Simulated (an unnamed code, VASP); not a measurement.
**One calculation of InP, two programs**

The input POSCAR:

```
InP
1.0
    0.0000000000      2.9537876370      2.9537876370
    2.9003240808      0.0000000000      2.9537876370
    2.9003240808      2.9537876370      0.0000000000
In P
1 1
Direct
    0.0000000000      0.0000000000      0.0000000000
    0.2500000000      0.2500000000      0.2500000000
```

Contents of INCAR.step1:

```
SYSTEM = InP
ALGO = Normal
EDIFF = 1E-5
ENCUT = 520
GGA = PE
ISIF = 2
ISMEAR = 0
KPAR = 4
LASPH = .True.
LCHARG = .False.
LREAL = .False.
LWAVE = .True.
NBANDS = 16
NELM = 80
PREC = Accurate
SIGMA = 0.01
```

Contents of INCAR.step2:

```
SYSTEM = InP
ALGO = Normal
EDIFF = 1E-7
ENCUT = 520
GGA = PE
HFSCREEN = 0.2079
ISIF = 2
ISMEAR = 0
ISTART = 1
KPAR = 4
LASPH = .True.
LCHARG = .False.
LHFCALC = .True.
LREAL = .False.
LWAVE = .False.
NBANDS = 16
NELM = 80
PREC = Accurate
PRECFOCK = Normal
SIGMA = 0.01
```

File KPOINTS:

```
k-points
0
Gamma
  6 6 6
  0 0 0
```

Input for the unnamed code:

```yaml
crystal:
  lattice:
    - [0.0, 2.953787637, 2.953787637]
    - [2.9003240808, 0.0, 2.953787637]
    - [2.9003240808, 2.953787637, 0.0]
  atoms:
    - { symbol: In, position: [0.0, 0.0, 0.0] }
    - { symbol: P, position: [0.25, 0.25, 0.25] }
kpoints:
  mp_grid: { grid: [6, 6, 6] }
  band_path:
    path:
      - [0.0, 0.0, 0.0]
      - [-0.5, -0.5, 0.0]
      - [-0.375, -0.375, 0.25]
      - [-0.375, 0.0, 0.375]
      - [0.0, 0.0, 0.5]
      - [-0.5, -0.25, 0.25]
    npoints: 1
hamiltonian:
  xc: hse06
scf:
  occupations: { method: fixed }
  n_extra_bands: 4
output:
  forces: true
  stress: true
  eigenvalues: true
```

Change from the starting cell: uniaxial_x strain -1.8%.

Alike in both runs: task single point; functional HSE06; k mesh 6 × 6 × 6; no spin polarisation.

|  | VASP | unnamed code |
| --- | --- | --- |
| version | VASP 6.6.1 | unnamed code |
| potentials or method | VASP PAW PBE potentials, release 64 (In_d, P) | plane waves, PAW |
| plane-wave cutoff (eV) | 520 | 420 |
| occupations | gaussian, width 0.01 eV | fixed |
| valence electrons in the cell | 18 | 18 |

VASP gave:

| Item | Value |
| --- | --- |
| gap on the k mesh at the Fermi level (eV) | 1.41 |
| pressure (GPa) | 1.0 |
| traceless stress, the component that is largest in VASP (GPa) | 0.55 |

What did the unnamed code give for the same quantities?

gap on the k mesh at the Fermi level (eV): 1.41; pressure (GPa): 1.1; traceless stress, the component that is largest in VASP (GPa): 0.55.

The unnamed code's warnings: stress exchange threshold loose, stress scf threshold loose.
